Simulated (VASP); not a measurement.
Wanted: the native input for a VASP 6.6.1 run.

```
Task                   : single point
Functional             : PBE
Potentials or basis    : VASP PAW PBE potentials, release 64 (Be, Sn_d)
Cutoff                 : 520 eV
k mesh                 : 18 × 18 × 1
Occupations            : gaussian, width 0.1 eV
Spin                   : no spin polarisation
Dipole correction      : yes
Further INCAR settings : ALGO = Normal; EDIFF = 1e-06; NBANDS = 16; NELMDL = -8
```

The structure of Be2Sn lies in POSCAR:

```
Be2Sn
1.0
    3.2017932390     -0.0000002629      0.0000000000
   -1.6008963918      2.7728344141      0.0000000000
    0.0000000000      0.0000000000     29.8460633729
Be Sn
2 1
Direct
    0.0000000000      0.0000000000      0.2200977663
    0.6666666667      0.3333333333      0.2562883744
    0.0000000000      0.0000000000      0.3195080456
```

The cell was generated, and may not be a known phase.

One way to write it, as run:

INCAR

```
  PREC = Accurate
  ENCUT = 520
  EDIFF = 1E-6
  ISMEAR = 0
  SIGMA = 0.1
  LREAL = F
  LASPH = T
  NELM = 120
  ALGO = Normal
  ISIF = 2
  LWAVE = F
  LCHARG = F
  LDIPOL = T
  IDIPOL = 3
  DIPOL = 0.5 0.5 0.265
  GGA = PE
  NBANDS = 16
  GGA_COMPAT = F
  NELMDL = -8
```

KPOINTS

```
Automatic mesh
0
Gamma
  18 18 1
```

Potentials or basis: VASP PAW PBE potentials, release 64 (Be, Sn_d).

Run with:

```bash
$ cat potpaw_PBE.64/Be/POTCAR potpaw_PBE.64/Sn_d/POTCAR > POTCAR
$ mpirun -np 1 vasp_std > vasp.out
```

Results of the run:

| Item | Value |
| --- | --- |
| Largest force | 0.007 eV/Å |
| Band gap on the k mesh | zero (bands 9 and 10 overlap by 2.61 eV) |

Caveat: spin-orbit coupling is left out, which moves the levels of the heavy elements.

It took 4.1 min on 1 thread of Intel(R) Xeon(R) Processor (Emerald Rapids), with other jobs on the host, peak memory 0.43 GiB.
